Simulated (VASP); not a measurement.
The system is InSb.

```
CELL_PARAMETERS angstrom
0.03280 3.31231 3.31231
3.31231 0.03280 3.31231
3.31231 3.31231 0.03280
ATOMIC_POSITIONS crystal
In 0.00076 0.00076 0.00076
Sb 0.24924 0.24924 0.24924
```

This cell differs from its parent crystal: strain along [111] +1.5%.

Base run:

- Program: VASP 6.6.1
- Functional: PBE
- Potentials or basis: VASP PAW PBE potentials, release 64 (In_d, Sb)
- Cutoff: 500 eV
- k mesh: 6 × 6 × 6
- Occupations: fermi-dirac, width 0.02 eV
- Spin: no spin polarisation

Its results: band gap on the k mesh zero (filled and empty bands touch); pressure 0.8 GPa; largest force 0.013 eV/Å.

Problem. The run is repeated on the same cell with these changes: functional from PBE to HSE06; cutoff from 500 eV to 520 eV; k mesh from 6 × 6 × 6 to 4 × 4 × 4. What comes out?

Solution. Band gap on the k mesh 0.19 eV, direct; pressure -1.2 GPa; largest force 0.021 eV/Å.

Several settings changed at once, so the effect can't be laid on one alone.

Caveats: spin-orbit coupling is left out, which moves the levels of the heavy elements; the PAW data sets were made with another functional, which shifts forces and pressure a little (some runs).

Wall times with 2 atoms in the input: PBE single point, 30 s on one MPI rank of Intel Xeon Platinum 8375C (Ice Lake); HSE06 single point, 9.3 min on one MPI rank of Intel Xeon 6975P-C (Granite Rapids). Launch command: `mpirun -np 1 vasp_std > vasp.out`. The times give a sense of scale, and aren't a controlled comparison. The hosts were shared, so the times are rough.
